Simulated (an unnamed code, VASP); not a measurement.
## WC: VASP beside the unnamed code

File INCAR:

```
SYSTEM = WC
PREC     = Accurate       ! precision mode
ENCUT    = 1000           ! plane-wave cutoff, eV
EDIFF    = 1E-8           ! SCF threshold, eV
ISMEAR   = -1             ! smearing method
SIGMA    = 0.05           ! smearing width, eV
LREAL    = .FALSE.        ! projectors in reciprocal space
LASPH    = .TRUE.         ! aspherical terms in the spheres
NELM     = 120            ! most SCF steps
ALGO     = Normal         ! electronic algorithm
ISIF     = 2              ! what is computed and relaxed
LWAVE    = .FALSE.        ! write WAVECAR
LCHARG   = .FALSE.        ! write CHGCAR
GGA      = PE             ! functional
IVDW     = 13             ! dispersion correction
LEFG     = .TRUE.       
NBANDS   = 16             ! bands
GGA_COMPAT= .FALSE.
```

KPOINTS

```
Automatic mesh
0
G
  13 13 12
  0 0 0
```

The input POSCAR:

```
WC
1.0
    2.9005014360      0.0000000000      0.0000000000
   -1.4502507180      2.5119079273      0.0000000000
    0.0000000000      0.0000000000      2.8290000000
W C
1 1
Direct
    0.0000000000      0.0000000000      0.0000000000
    0.6858934177      0.3474082919      0.5000000000
```

Input for the unnamed code:

```yaml
crystal:
  lattice:
    - [2.900501436, 0.0, 0.0]
    - [-1.450250718, 2.5119079273, 0.0]
    - [0.0, 0.0, 2.829]
  atoms:
    - { symbol: W, position: [0.0, 0.0, 0.0] }
    - { symbol: C, position: [0.6858934177, 0.3474082919, 0.5] }
kpoints:
  mp_grid: { grid: [13, 13, 12] }
scf:
  occupations: { method: fermi_dirac, width: 0.05 }
hamiltonian:
  xc: pbe
  pseudopotentials: { kind: paw }
  dispersion: d4
output:
  forces: true
  stress: true
  eigenvalues: true
  efg: { contact_densities: true }
  write_density: true
  write_potential: true
  elf: true
  volumetric_format: npy
```

Alike in both runs: task electric field gradients; functional PBE; dispersion D4; k mesh 13 × 13 × 12; occupations fermi-dirac, width 0.05 eV; no spin polarisation.

|  | VASP | unnamed code |
| --- | --- | --- |
| version | VASP 6.6.1 | unnamed code |
| potentials or method | VASP PAW PBE potentials, release 64 (W_sv, C_h) | PAW with the unnamed code's default frozen-core files, scalar-relativistic |
| plane-wave cutoff (eV) | 1000 | 420 |
| valence electrons in the cell | 18 | 18 |

The unnamed code gave:

- gap on the k mesh at the Fermi level (eV): none
- rms of the force components (eV/Å): 0.452

Estimate VASP's values.

gap on the k mesh at the Fermi level (eV): none; rms of the force components (eV/Å): 0.453.

Atom by atom the forces differ by 0.001 eV/Å (rms over components). A gap of «none» marks a metal or a gap that the smearing closes.

Neither program's run includes spin-orbit coupling.

Time and hardware:

|  | VASP | unnamed code |
| --- | --- | --- |
| wall time | not given | 19 s |
| run on | 1 core | 1 thread |
| processor | Intel Xeon Platinum 8488C (Sapphire Rapids) | Arm Neoverse V2 |
| launch command | `mpirun -np 1 vasp_std > vasp.out` | `dft run input.yaml --threads 1 --pin off --max-ram 2048MiB --backend cpu --events-out ev --progress --plain --runs-dir out` |

Each run was timed once on a host shared with other jobs, which can slow it. A time includes anything else that the run computed. The unnamed code was a development build.
